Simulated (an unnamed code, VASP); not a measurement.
**BeCdS4: VASP beside the unnamed code**

```
CELL_PARAMETERS angstrom
2.54312 -4.21907 0.00000
2.54312 4.21907 0.00000
0.00000 0.00000 6.38314
ATOMIC_POSITIONS crystal
Be 0.50000 0.50000 0.50000
Cd 0.00000 0.00000 0.00000
S 0.81707 0.55503 0.73875
S 0.18293 0.44497 0.73875
S 0.44497 0.18293 0.26125
S 0.55503 0.81707 0.26125
```

Change from the starting cell: species swapped into the RbBH4 type (C222, No. 21).

Alike in both runs: task relaxation of cell and atoms; functional PBE; k mesh 6 × 6 × 4; occupations gaussian, width 0.02 eV; no spin polarisation.

|  | VASP | unnamed code |
| --- | --- | --- |
| version | VASP 6.6.1 | unnamed code |
| potentials or method | VASP PAW PBE potentials, release 64 (Be, Cd_sv_GW, S) | scalar-relativistic, plane waves, PAW |
| plane-wave cutoff (eV) | 630 | 420 |
| valence electrons in the cell | 46 | 46 |

```csv
,VASP,unnamed code,unnamed code less VASP
"gap on the k mesh at the Fermi level, each at its own relaxed structure (eV)",0.81,0.74,-0.073
relaxed volume (Å³/atom),22.79,22.80,+0.014
relaxed length of the cell vector where the two differ most in proportion (Å),6.428,6.443,+0.0151
```

How long it took:

|  | VASP | unnamed code |
| --- | --- | --- |
| wall time | not given | 93 s |
| run on | 1 core | 1 thread |
| processor | AMD EPYC 7R13 (Zen 3) | Arm Neoverse V2 |
| launch command | `mpirun -np 1 vasp_std > vasp.out` | `dft run input.yaml --threads 1 --pin off --max-ram 2560MiB --backend cpu --events-out ev --progress --plain --runs-dir out` |

Each time is that of a single run on a shared host, so it is rough. The unnamed code's time covers its whole relaxation, of 6 steps. The unnamed code was a development build. These times show the scale of the cost.
